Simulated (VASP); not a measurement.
# MnB6 (Pm-3m) in VASP: single point with PBE

Aim: the single point of MnB6 with PBE.

All numbers are computed with VASP 6.6.1; they aren't measurements. Logs are shortened: lines on timing, memory, paths and dates and some standing lists are left out, and cuts for length are marked.

### 1 The cell of the first run

It takes space group Pm-3m (No. 221, cubic). The conventional cell has a = 4.103 Å, b = 4.103 Å, c = 4.103 Å, α = 90.00°, β = 90.00°, γ = 90.00°. Mn (site symmetry m-3m) has 24 B at 3.01 Å and 6 Mn at 4.10 Å within 4.2 Å. Within 2.2 Å of B (site symmetry 4mm) lie 5 B at 1.64 to 1.75 Å.

The cell was generated, and may not be a known phase.

### 2 Single point, PBE, collinear spin, ferromagnetic start

Contents of INCAR:

```
ALGO = Normal
EDIFF = 1E-6
ENCUT = 500
GGA = PE
GGA_COMPAT = F
ISIF = 2
ISMEAR = 0
ISPIN = 2
LASPH = T
LCHARG = F
LMAXMIX = 4
LORBIT = 11
LREAL = F
LWAVE = F
MAGMOM = 4 0 0 0 0 0 0
NBANDS = 28
NELM = 200
PREC = Accurate
SIGMA = 0.2
```

Contents of KPOINTS:

```
k-points
0
Gamma
  4 4 4
```

Contents of POSCAR:

```
MnB6
1.0
    4.1031871374      0.0000000000      0.0000000000
    0.0000000000      4.1031871374      0.0000000000
    0.0000000000      0.0000000000      4.1031871374
Mn B
1 6
Direct
    0.0000000000      0.0000000000      0.0000000000
    0.8007488250      0.5000000000      0.5000000000
    0.1992511750      0.5000000000      0.5000000000
    0.5000000000      0.5000000000      0.8007488250
    0.5000000000      0.5000000000      0.1992511750
    0.5000000000      0.1992511750      0.5000000000
    0.5000000000      0.8007488250      0.5000000000
```

Potentials or basis: VASP PAW PBE potentials, release 64 (Mn_pv, B).

Run with:

```sh
cat potpaw_PBE.64/Mn_pv/POTCAR potpaw_PBE.64/B/POTCAR > POTCAR
mpirun -np 1 vasp_std > vasp.out
```

OUTCAR:

```text
EDIFF = 1E-6
   ENCUT = 500
   GGA = PE
   ISIF = 2
   ISMEAR = 0
   ISPIN = 2
   LASPH = T
   LORBIT = 11
   LREAL = F
   NELM = 200
   PREC = Accurate

 ion  position               nearest neighbor table
   1  0.000  0.000  0.000-
   2  0.801  0.500  0.500-   3 1.64   4 1.75   5 1.75   6 1.75   7 1.75
   3  0.199  0.500  0.500-   2 1.64   4 1.75   5 1.75   6 1.75   7 1.75
   4  0.500  0.500  0.801-   5 1.64   3 1.75   2 1.75   6 1.75   7 1.75
   5  0.500  0.500  0.199-   4 1.64   3 1.75   2 1.75   6 1.75   7 1.75
   6  0.500  0.199  0.500-   7 1.64   3 1.75   4 1.75   5 1.75   2 1.75
   7  0.500  0.801  0.500-   6 1.64   3 1.75   4 1.75   5 1.75   2 1.75

  LATTYP: Found a simple cubic cell.
 ALAT       =     4.1031871374

  Lattice vectors:

 A1 = (   4.1031871374,   0.0000000000,   0.0000000000)
 A2 = (   0.0000000000,   4.1031871374,   0.0000000000)
 A3 = (   0.0000000000,   0.0000000000,   4.1031871374)

Analysis of symmetry for initial positions (statically):
=====================================================================
 Subroutine PRICEL returns:
 Original cell was already a primitive cell.

 Routine SETGRP: Setting up the symmetry group for a
 simple cubic supercell.

 Subroutine GETGRP returns: Found 48 space group operations
 (whereof 48 operations were pure point group operations)
 out of a pool of 48 trial point group operations.

The static configuration has the point symmetry O_h .

Analysis of symmetry for dynamics (positions and initial velocities):
=====================================================================
 Subroutine PRICEL returns:
 Original cell was already a primitive cell.

 Routine SETGRP: Setting up the symmetry group for a
 simple cubic supercell.

 Subroutine GETGRP returns: Found 48 space group operations
 (whereof 48 operations were pure point group operations)
 out of a pool of 48 trial point group operations.

The dynamic configuration has the point symmetry O_h .

Analysis of structural, dynamic, and magnetic symmetry:
=====================================================================
 Subroutine PRICEL returns:
 Original cell was already a primitive cell.

 Routine SETGRP: Setting up the symmetry group for a
 simple cubic supercell.

 Subroutine GETGRP returns: Found 48 space group operations
 (whereof 48 operations were pure point group operations)
 out of a pool of 48 trial point group operations.

[... 131 lines left out ...]
 NGX is ok and might be reduce to    30

 number of electron      30.9999996 magnetization       4.7343954

 Free energy of the ion-electron system (eV)
  ---------------------------------------------------
  ext. energy  EPLUGINS =         0.00000000
  ---------------------------------------------------
  free energy    TOTEN  =       -47.23253735 eV

  energy without entropy =      -47.21100560  energy(sigma->0) =      -47.22177148

 E-fermi :   5.0445     XC(G=0): -10.7492

 val. band max:        4.9143530584   @ k =   0.2500   0.0000   0.0000
 cond. band min:       5.1012219780   @ k =   0.5000   0.0000   0.0000
 fundamental gap:      0.1868689196
 Fermi energy:         5.0445050874

 spin component 1

 k-point     1 :       0.0000    0.0000    0.0000
  band No.  band energies     occupation
      1     -46.1673      1.00000
      2     -46.1673      1.00000
      3     -46.1673      1.00000
      4      -9.7679      1.00000
      5      -2.4745      1.00000
      6      -1.8762      1.00000
[... 289 lines left out ...]
     26      12.9662      0.00000
     27      13.8338      0.00000
 Fermi energy:         5.0445050874

 spin component 2

 k-point     1 :       0.0000    0.0000    0.0000
  band No.  band energies     occupation
      1     -41.4830      1.00000
      2     -41.4830      1.00000
      3     -41.4830      1.00000
      4      -9.7135      1.00000
      5      -2.2900      1.00000
      6      -1.8309      1.00000
[... 289 lines left out ...]
     26      13.4586      0.00000
     27      13.8262      0.00000
 [bands above 27 left out]

------------------------ aborting loop because EDIFF is reached ----------------------------------------

  FORCE on cell =-STRESS in cart. coord.  units (eV):
  Direction    XX          YY          ZZ          XY          YZ          ZX
  --------------------------------------------------------------------------------------
  -------------------------------------------------------------------------------------
  Total        0.0405804      0.0405804      0.0405804      0.0000000      0.0000000     -0.0000000
  in kB        0.9411594      0.9411594      0.9411594      0.0000000      0.0000000     -0.0000000
  external PRESSURE =       0.9411594 kB  Pullay stress =       0.0000000 kB

 VOLUME and BASIS-vectors are now :
 -----------------------------------------------------------------------------
  energy-cutoff  :      500.00
  volume of cell :       69.08
      direct lattice vectors                 reciprocal lattice vectors
     4.103187137  0.000000000  0.000000000     0.243712989  0.000000000  0.000000000
     0.000000000  4.103187137  0.000000000     0.000000000  0.243712989  0.000000000
     0.000000000  0.000000000  4.103187137     0.000000000  0.000000000  0.243712989

 POSITION                                       TOTAL-FORCE (eV/Angst)
 -----------------------------------------------------------------------------------
      0.00000      0.00000      0.00000         0.000000      0.000000      0.000000
      3.28562      2.05159      2.05159         0.023150     -0.000000      0.000000
      0.81756      2.05159      2.05159        -0.023150      0.000000      0.000000
      2.05159      2.05159      3.28562        -0.000000     -0.000000      0.023150
      2.05159      2.05159      0.81756         0.000000      0.000000     -0.023150
      2.05159      0.81756      2.05159         0.000000     -0.023150      0.000000
      2.05159      3.28562      2.05159        -0.000000      0.023150      0.000000
 -----------------------------------------------------------------------------------
    total drift:                                0.000000     -0.000000     -0.000000

  FREE ENERGIE OF THE ION-ELECTRON SYSTEM (eV)
  ---------------------------------------------------
  free  energy   TOTEN  =       -47.2325373524 eV

  energy  without entropy=      -47.2110056022  energy(sigma->0) =      -47.22177148

 total charge

# of ion       s       p       d       tot
------------------------------------------
    1        0.128   6.064   4.938  11.130
    2        0.711   1.363   0.000   2.074
    3        0.711   1.363   0.000   2.074
    4        0.711   1.363   0.000   2.074
    5        0.711   1.363   0.000   2.074
    6        0.711   1.363   0.000   2.074
    7        0.711   1.363   0.000   2.074
--------------------------------------------------
tot          4.397  14.239   4.938  23.574

 magnetization (x)

# of ion       s       p       d       tot
------------------------------------------
    1        0.037   0.015   4.326   4.378
    2        0.007   0.011   0.000   0.018
    3        0.007   0.011   0.000   0.018
    4        0.007   0.011   0.000   0.018
    5        0.007   0.011   0.000   0.018
    6        0.007   0.011   0.000   0.018
    7        0.007   0.011   0.000   0.018
--------------------------------------------------
tot          0.079   0.079   4.326   4.485
```

It took 48 s on 1 thread of Intel Xeon 8481C, shared host; peak memory 0.19 GiB.

Results:

```
Free energy                                           : -47.2325 eV
Pressure                                              : 0.1 GPa
Largest force                                         : 0.023 eV/Å
Net moment                                            : 4.73 μB per cell
Site moments                                          : Mn +4.38; B +0.02 μB
Valence electrons inside the program's atomic spheres : Mn 11.13; B 2.07
```

Forces in eV/Å, atoms in the order of the input:
```
Mn   0.000  0.000  0.000
B    0.023  0.000  0.000
B   -0.023  0.000  0.000
B    0.000  0.000  0.023
B    0.000  0.000 -0.023
B    0.000 -0.023  0.000
B    0.000  0.023  0.000
```

Caveat: the k points lie up to 0.38 Å⁻¹ apart; a cell with one magnetic atom can't hold antiferromagnetic order, which such compounds often take.
